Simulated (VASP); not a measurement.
# GaN in VASP: single point with r2SCAN+rVV10

Aim: the single point of GaN with r2SCAN+rVV10.

All numbers are computed with VASP 6.6.1; they aren't measurements. Logs are shortened: lines on timing, memory, paths and dates and some standing lists are left out, and cuts for length are marked.

### Step 1. The cell of the first run

The cell holds a slab with vacuum, 2 atoms: a = 3.175 Å, b = 3.175 Å, c = 21.320 Å, α = 90.00°, β = 90.00°, γ = 120.00°.

### Step 2. Single point, r2SCAN+rVV10

Input file POSCAR:

```
GaN
1.0
    3.1754230042      0.0000000000      0.0000000000
   -1.5877115021      2.7499969894      0.0000000000
    0.0000000000      0.0000000000     21.3200000000
Ga N
1 1
Direct
    0.0000000000      0.0000000000      0.6471784678
    0.3333333333      0.6666666667      0.6478970567
```

Input file INCAR.step1:

```
SYSTEM = GaN
  ALGO = Normal
  DIPOL = 0.5 0.5 0.648
  EDIFF = 1E-5
  ENCUT = 580
  GGA = PE
  GGA_COMPAT = .False.
  IDIPOL = 3
  ISMEAR = 0
  LASPH = .True.
  LCHARG = .False.
  LDIPOL = .True.
  LREAL = .False.
  LWAVE = .True.
  NBANDS = 16
  NELM = 120
  NELMDL = -8
  PREC = Accurate
  SIGMA = 0.04
```

Input file INCAR.step2:

```
SYSTEM = GaN
  ALGO = Normal
  BPARAM = 11.95
  CPARAM = 0.0093
  DIPOL = 0.5 0.5 0.648
  EDIFF = 1E-6
  ENCUT = 580
  GGA_COMPAT = .False.
  IDIPOL = 3
  ISIF = 2
  ISMEAR = 0
  ISTART = 1
  IVDW_NL = 2
  LASPH = .True.
  LCHARG = .False.
  LDIPOL = .True.
  LMIXTAU = .True.
  LREAL = .False.
  LUSE_VDW = .True.
  LWAVE = .False.
  METAGGA = R2SCAN
  NBANDS = 16
  NELM = 120
  PREC = Accurate
  SIGMA = 0.04
```

Input file KPOINTS:

```
k-points
0
Gamma
  12 12 1
  0 0 0
```

Potentials or basis: VASP PAW PBE potentials, release 64 (Ga_d, N).

Started as:

```sh
> cat potpaw_PBE.64/Ga_d/POTCAR potpaw_PBE.64/N/POTCAR > POTCAR
> cp INCAR.step1 INCAR
> mpirun -np 1 vasp_std > vasp.out
> cp INCAR.step2 INCAR
> mpirun -np 1 vasp_std > vasp.out
```

OUTCAR:

```text
SYSTEM = GaN
   BPARAM = 11.95
   EDIFF = 1E-6
   ENCUT = 580
   ISIF = 2
   ISMEAR = 0
   ISTART = 1
   IVDW_NL = 2
   LASPH = .True.
   LREAL = .False.
   METAGGA = R2SCAN
   NELM = 120
   PREC = Accurate

 ion  position               nearest neighbor table
   1  0.000  0.000  0.647-   2 1.83   2 1.83   2 1.83
   2  0.333  0.667  0.648-   1 1.83   1 1.83   1 1.83

  LATTYP: Found a hexagonal cell.
 ALAT       =     3.1754230042
 C/A-ratio  =     6.7140661171

  Lattice vectors:

 A1 = (   3.1754230042,   0.0000000000,   0.0000000000)
 A2 = (  -1.5877115021,   2.7499969894,   0.0000000000)
 A3 = (   0.0000000000,   0.0000000000,  21.3200000000)

Analysis of symmetry for initial positions (statically):
=====================================================================
 Subroutine PRICEL returns:
 Original cell was already a primitive cell.

 Routine SETGRP: Setting up the symmetry group for a
 hexagonal supercell.

 Subroutine GETGRP returns: Found  6 space group operations
 (whereof  6 operations were pure point group operations)
 out of a pool of 24 trial point group operations.

The static configuration has the point symmetry C_3v.

Analysis of symmetry for dynamics (positions and initial velocities):
=====================================================================
 Subroutine PRICEL returns:
 Original cell was already a primitive cell.

 Routine SETGRP: Setting up the symmetry group for a
 hexagonal supercell.

 Subroutine GETGRP returns: Found  6 space group operations
 (whereof  6 operations were pure point group operations)
 out of a pool of 24 trial point group operations.

The dynamic configuration has the point symmetry C_3v.

 Subroutine INISYM returns: Found  6 space group operations
 (whereof  6 operations are pure point group operations),
 and found     1 'primitive' translations

----------------------------------------------------------------------------------------

                                     Primitive cell

  volume of cell :     186.1748

  direct lattice vectors                    reciprocal lattice vectors
     3.175423004  0.000000000  0.000000000     0.314918673  0.181818381  0.000000000
    -1.587711502  2.749996989  0.000000000     0.000000000  0.363636762  0.000000000
     0.000000000  0.000000000 21.320000000     0.000000000  0.000000000  0.046904315

  length of vectors
     3.175423004  3.175423004 21.320000000     0.363636762  0.363636762  0.046904315

  position of ions in fractional coordinates (direct lattice)
     0.000000000  0.000000000  0.647178468
     0.333333333  0.666666667  0.647897057

  ion indices of the primitive-cell ions
   primitive index   ion index
                 1           1
                 2           2

----------------------------------------------------------------------------------------

 KPOINTS: k-points

Automatic generation of k-mesh.
 Grid dimensions read from file:
 generate k-points for:   12   12    1

 Generating k-lattice:

  Cartesian coordinates                     Fractional coordinates (reciprocal lattice)
     0.026243223  0.015151532  0.000000000     0.083333333 -0.000000000  0.000000000
     0.000000000  0.030303063  0.000000000     0.000000000  0.083333333  0.000000000
     0.000000000  0.000000000  0.046904315     0.000000000  0.000000000  1.000000000

  Length of vectors
     0.030303063  0.030303063  0.046904315

  Shift w.r.t. Gamma in fractional coordinates (k-lattice)
     0.000000000  0.000000000  0.000000000

 Subroutine IBZKPT returns following result:
 ===========================================

 Found     19 irreducible k-points:

 Following reciprocal coordinates:
            Coordinates               Weight
  0.000000  0.000000  0.000000      1.000000
  0.083333  0.000000  0.000000      6.000000
  0.166667  0.000000  0.000000      6.000000
  0.250000  0.000000  0.000000      6.000000
  0.333333  0.000000  0.000000      6.000000
  0.416667  0.000000  0.000000      6.000000
[... 11 lines left out ...]
  0.333333  0.250000  0.000000     12.000000
  0.333333  0.333333  0.000000      2.000000
   k-points           NKPTS =     19   k-points in BZ     NKDIM =     19   number of bands    NBANDS=     16
   number of dos      NEDOS =    301   number of ions     NIONS =      2
   total plane-waves  NPLWV = 131712
   dimension x,y,z NGX =    28 NGY =   28 NGZ =  168
   dimension x,y,z NGXF=    56 NGYF=   56 NGZF=  336
   ions per type =               1   1
   NGX,Y,Z   is equivalent  to a cutoff of  14.66, 14.66, 13.10 a.u.
   NGXF,Y,Z  is equivalent  to a cutoff of  29.32, 29.32, 26.20 a.u.
 SYSTEM =  GaN
   PREC   = accura    normal or accurate (medium, high low for compatibility)
   ISTART =      1    job   : 0-new  1-cont  2-samecut
   ICHARG =      0    charge: 1-file 2-atom 10-const
   ISPIN  =      1    spin polarized calculation?
   LNONCOLLINEAR =      F non collinear calculations
   LSORBIT =      F    spin-orbit coupling
   LASPH  =      T    aspherical Exc in radial PAW
   ENCUT  =  580.0 eV  42.63 Ry    6.53 a.u.   6.24  6.24 41.87*2*pi/ulx,y,z
   NELM   =    120;   NELMIN=  2; NELMDL=  0     # of ELM steps
   EDIFF  = 0.1E-05   stopping-criterion for ELM
   LREAL  =      F    real-space projection
   EDIFFG = 0.1E-04   stopping-criterion for IOM
   NSW    =      0    number of steps for IOM
   IBRION =     -1    ionic relax: 0-MD 1-quasi-New 2-CG
   NFREE  =      0    steps in history (QN), initial steepest desc. (CG)
   ISIF   =      2    stress and relaxation
   ISYM   =      2    0-nonsym 1-usesym 2-fastsym
   POTIM  = 0.5000    time-step for ionic-motion
   TEBEG  =    0.0;   TEEND  =   0.0 temperature during run
   PSTRESS=    0.0 pullay stress
   NELECT =      18.0000    total number of electrons
   NUPDOWN=      -1.0000    fix difference up-down
   EMIN   =  10.00;   EMAX   =-10.00  energy-range for DOS
   EFERMI =   0.00;   METHOD = LEGACY
   ISMEAR =     0;   SIGMA  =   0.04  broadening in eV -4-tet -1-fermi 0-gaus
   EFERMI_NEDOS =   21; number of points for ismear=-14 and -15
   IALGO  =     38    algorithm
   IMIX   =      4    mixing-type and parameters
     AMIX     =   0.40;   BMIX     =  1.00
     AMIX_MAG =   1.60;   BMIX_MAG =  1.00
  volume/ion in A,a.u.               =      93.09       628.18
  Fermi-wavevector in a.u.,A,eV,Ry     =   0.751378  1.419899  7.681433  0.564569
  Thomas-Fermi vector in A             =   1.848346
   LORBIT       =      0    0 simple, 1 ext, 2 COOP (PROOUT), +10 PAW based schemes
   METAGGA = R2SCAN    functional components
   LHFCALC =     F    Hartree Fock is set to
   AEXX    =    0.0000 exact exchange contribution
   IVDW_NL    =     2    kernel type
   BPARAM     =11.9500
   IVDW    =     0    specifies the selected vdW correction
   LEPSILON=     F    determine dielectric tensor
   LRPA    =     F    only Hartree local field effects (RPA)
 non-spin polarized calculation
 Gauss-broadening in eV      SIGMA  =   0.04
  energy-cutoff  :      580.00
  volume of cell :      186.17
 maximum number of plane-waves:      5951
 NGX is ok and might be reduce to    28
   NGX = 13   NGY = 13   NGZ = 83

 number of electron      17.9999995 magnetization

 dipolmoment           0.000000      0.000000      0.004758 electrons x Angstroem

 Free energy of the ion-electron system (eV)
  ---------------------------------------------------
  ext. energy  EPLUGINS =         0.00000000
  ---------------------------------------------------
  free energy    TOTEN  =       -20.29535679 eV

  energy without entropy =      -20.29535679  energy(sigma->0) =      -20.29535679

 E-fermi :  -4.0812     XC(G=0):  -2.0700

 val. band max:       -4.3059877223   @ k =   0.3333   0.3333   0.0000
 cond. band min:      -1.5585420630   @ k =   0.0000   0.0000   0.0000
 fundamental gap:      2.7474456592
 Fermi energy:        -4.0811955467

 k-point     1 :       0.0000    0.0000    0.0000
  band No.  band energies     occupation
      1     -20.3901      2.00000
      2     -17.9480      2.00000
      3     -17.9480      2.00000
      4     -17.6288      2.00000
      5     -17.6288      2.00000
      6     -17.0451      2.00000
[... 8 lines left out ...]
     15       3.1913      0.00000
     16       3.6378      0.00000

 k-point     2 :       0.0833    0.0000    0.0000
  band No.  band energies     occupation
      1     -20.3310      2.00000
      2     -17.9492      2.00000
      3     -17.9254      2.00000
      4     -17.6390      2.00000
      5     -17.6303      2.00000
      6     -17.0118      2.00000
[... 8 lines left out ...]
     15       3.3553      0.00000
     16       3.7118      0.00000

 k-point     3 :       0.1667    0.0000    0.0000
  band No.  band energies     occupation
      1     -20.1718      2.00000
      2     -17.9451      2.00000
      3     -17.8629      2.00000
      4     -17.6662      2.00000
      5     -17.6341      2.00000
      6     -16.9073      2.00000
[... 8 lines left out ...]
     15       3.8135      0.00000
     16       3.9160      0.00000

 k-point     4 :       0.2500    0.0000    0.0000
  band No.  band energies     occupation
      1     -19.9655      2.00000
      2     -17.9212      2.00000
      3     -17.7749      2.00000
      4     -17.7024      2.00000
      5     -17.6394      2.00000
      6     -16.7162      2.00000
[... 8 lines left out ...]
     15       4.2586      0.00000
     16       4.3900      0.00000

 k-point     5 :       0.3333    0.0000    0.0000
  band No.  band energies     occupation
      1     -19.7806      2.00000
      2     -17.8768      2.00000
      3     -17.7375      2.00000
      4     -17.6841      2.00000
      5     -17.6444      2.00000
      6     -16.4296      2.00000
[... 8 lines left out ...]
     15       4.8794      0.00000
     16       4.9572      0.00000

 k-point     6 :       0.4167    0.0000    0.0000
  band No.  band energies     occupation
      1     -19.6644      2.00000
      2     -17.8338      2.00000
      3     -17.7625      2.00000
      4     -17.6494      2.00000
      5     -17.6141      2.00000
      6     -16.1123      2.00000
[... 8 lines left out ...]
     15       5.7752      0.00000
     16       5.8153      0.00000
[... 172 lines left out ...]
 k-point    16 :       0.4167    0.1667    0.0000
  band No.  band energies     occupation
      1     -19.5790      2.00000
      2     -17.8526      2.00000
      3     -17.7630      2.00000
      4     -17.6681      2.00000
      5     -17.5892      2.00000
      6     -15.7846      2.00000
[... 8 lines left out ...]
     15       6.7645      0.00000
     16       6.8646      0.00000

 k-point    17 :       0.2500    0.2500    0.0000
  band No.  band energies     occupation
      1     -19.6072      2.00000
      2     -17.8852      2.00000
      3     -17.7507      2.00000
      4     -17.6715      2.00000
      5     -17.6063      2.00000
      6     -15.9288      2.00000
[... 8 lines left out ...]
     15       5.9250      0.00000
     16       5.9657      0.00000

 k-point    18 :       0.3333    0.2500    0.0000
  band No.  band energies     occupation
      1     -19.5514      2.00000
      2     -17.8711      2.00000
      3     -17.7555      2.00000
      4     -17.6808      2.00000
      5     -17.5917      2.00000
      6     -15.6805      2.00000
[... 8 lines left out ...]
     15       6.7097      0.00000
     16       6.9318      0.00000

 k-point    19 :       0.3333    0.3333    0.0000
  band No.  band energies     occupation
      1     -19.5292      2.00000
      2     -17.8722      2.00000
      3     -17.7531      2.00000
      4     -17.6884      2.00000
      5     -17.5906      2.00000
      6     -15.5758      2.00000
[... 8 lines left out ...]
     15       7.6431      0.00000
     16       7.8637      0.00000

------------------------ aborting loop because EDIFF is reached ----------------------------------------

 vacuum level on the upper side and lower side of the slab       (xc-potential included)         0.102         0.004

  FORCE on cell =-STRESS in cart. coord.  units (eV):
  Direction    XX          YY          ZZ          XY          YZ          ZX
  --------------------------------------------------------------------------------------
  -------------------------------------------------------------------------------------
  Total        0.3705602      0.3705602     -0.0140982      0.0000000      0.0000000      0.0000000
  in kB        3.1889550      3.1889550     -0.1213260      0.0000000      0.0000000      0.0000000
  external PRESSURE =       2.0855280 kB  Pullay stress =       0.0000000 kB

 VOLUME and BASIS-vectors are now :
 -----------------------------------------------------------------------------
  energy-cutoff  :      580.00
  volume of cell :      186.17
      direct lattice vectors                 reciprocal lattice vectors
     3.175423004  0.000000000  0.000000000     0.314918673  0.181818381  0.000000000
    -1.587711502  2.749996989  0.000000000     0.000000000  0.363636762  0.000000000
     0.000000000  0.000000000 21.320000000     0.000000000  0.000000000  0.046904315

 POSITION                                       TOTAL-FORCE (eV/Angst)
 -----------------------------------------------------------------------------------
      0.00000      0.00000     13.79784         0.000000      0.000000      0.057919
     -0.00000      1.83333     13.81317        -0.000000      0.000000     -0.057919
 -----------------------------------------------------------------------------------
    total drift:                                0.000001     -0.000000     -0.002436

  FREE ENERGIE OF THE ION-ELECTRON SYSTEM (eV)
  ---------------------------------------------------
  free  energy   TOTEN  =       -20.2953567892 eV

  energy  without entropy=      -20.2953567892  energy(sigma->0) =      -20.29535679

 vacuum level on the upper side and lower side of the slab         1.339         1.240
```

Run time: 19 min. Hardware: 1 thread of Intel Xeon 8259CL, shared host; peak memory 0.87 GiB.

Results:

```
Free energy            : -20.2954 eV
Largest force          : 0.058 eV/Å
Band gap on the k mesh : 2.75 eV (least direct gap 2.90 eV)
```

Forces in eV/Å, atoms in the order of the input:
```
Ga   0.000  0.000  0.058
N    0.000  0.000 -0.058
```

Levels at points of the mesh, in eV from the valence-band top:
| k point | band 6 | band 7 | band 8 | band 9 | band 10 | band 11 | band 12 | band 13 |
| --- | --- | --- | --- | --- | --- | --- | --- | --- |
| (0.00, 0.00, 0.00) | -12.74 | -2.74 | -0.15 | -0.15 | 2.75 | 5.30 | 5.60 | 6.10 |
| (0.50, 0.00, 0.00) | -11.65 | -6.19 | -2.09 | -0.36 | 5.30 | 6.01 | 8.96 | 9.94 |

Caveat: the PAW data sets were made with another functional, which shifts forces and pressure a little.
